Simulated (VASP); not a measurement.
Input of a VASP 6.6.1 run:

File POSCAR:

```
LaNiF6
1.0
    3.5732410000      2.0630140000      2.2414030000
   -3.5732410000      2.0630140000      2.2414030000
    0.0000000000     -4.1260270000      2.2414030000
La Ni F
1 1 6
Direct
    0.5000000000      0.5000000000      0.5000000000
    0.0000000000      0.0000000000      0.0000000000
    0.2760000000      0.9160000000      0.2760000000
    0.2760000000      0.2760000000      0.9160000000
    0.9160000000      0.2760000000      0.2760000000
    0.7240000000      0.0840000000      0.7240000000
    0.0840000000      0.7240000000      0.7240000000
    0.7240000000      0.7240000000      0.0840000000
```

File INCAR.step1:

```
ALGO     = Normal         # electronic algorithm
EDIFF    = 1E-5           # SCF threshold, eV
ENCUT    = 770            # plane-wave cutoff, eV
GGA      = PE             # functional
GGA_COMPAT= False        
ISMEAR   = -1             # smearing method
LASPH    = True           # aspherical terms in the spheres
LCHARG   = False          # write CHGCAR
LMAXMIX  = 6              # l up to which the mixer works
LREAL    = False          # projectors in reciprocal space
LWAVE    = True           # write WAVECAR
NBANDS   = 46             # bands
NELM     = 200            # most SCF steps
PREC     = Accurate       # precision mode
SIGMA    = 0.025          # smearing width, eV
```

INCAR.step2

```
ALGO     = Normal         # electronic algorithm
EDIFF    = 1E-6           # SCF threshold, eV
ENCUT    = 770            # plane-wave cutoff, eV
GGA_COMPAT= False        
ISIF     = 2              # what is computed and relaxed
ISMEAR   = -1             # smearing method
ISTART   = 1            
LASPH    = True           # aspherical terms in the spheres
LCHARG   = True           # write CHGCAR
LELF     = True           # ELF
LMAXMIX  = 6              # l up to which the mixer works
LMIXTAU  = True         
LREAL    = False          # projectors in reciprocal space
LVHAR    = True         
LWAVE    = False          # write WAVECAR
METAGGA  = R2SCAN         # meta-GGA
NBANDS   = 46             # bands
NELM     = 200            # most SCF steps
PREC     = Accurate       # precision mode
SIGMA    = 0.025          # smearing width, eV
```

File KPOINTS:

```
k-points
0
Gamma
  4 4 4
```

Potentials or basis: VASP PAW PBE potentials, release 64 (La, Ni_sv_GW, F).

Command:

```sh
$ cat potpaw_PBE.64/La/POTCAR potpaw_PBE.64/Ni_sv_GW/POTCAR potpaw_PBE.64/F/POTCAR > POTCAR
$ cp INCAR.step1 INCAR
$ mpirun -np 1 vasp_std > vasp.out
$ cp INCAR.step2 INCAR
$ mpirun -np 1 vasp_std > vasp.out
```

Q: Estimate the band gap on the k mesh.

A: Zero (an odd number of electrons rules out a gap without spin polarisation).

Q: What does it give for the pressure?

A: -2.4 GPa.

Q: Estimate the largest force.

A: 1.217 eV/Å.

Forces on the atoms (eV/Å):
```
La   0.000  0.000  0.000
Ni   0.000  0.000  0.000
F    0.457 -0.264  1.096
F    0.000  0.528  1.096
F   -0.457 -0.264  1.096
F   -0.457  0.264 -1.096
F    0.457  0.264 -1.096
F    0.000 -0.528 -1.096
```

Caveat: the PAW data sets were made with another functional, which shifts forces and pressure a little; spin-orbit coupling is left out, which moves the levels of the heavy elements; an odd number of electrons without spin polarisation forces a metal; a magnetic or distorted state may lie lower; the run has no spin polarisation; semilocal functionals often make such compounds metallic where correlation or magnetic order opens a gap, which also shifts bond lengths. Spin polarisation is off, so any magnetic state and its effect on volume and gap are missing.

The r2SCAN single point behind this (8 atoms in its input) took 19 min on one MPI rank of AMD EPYC 7571. The host was shared with other jobs.
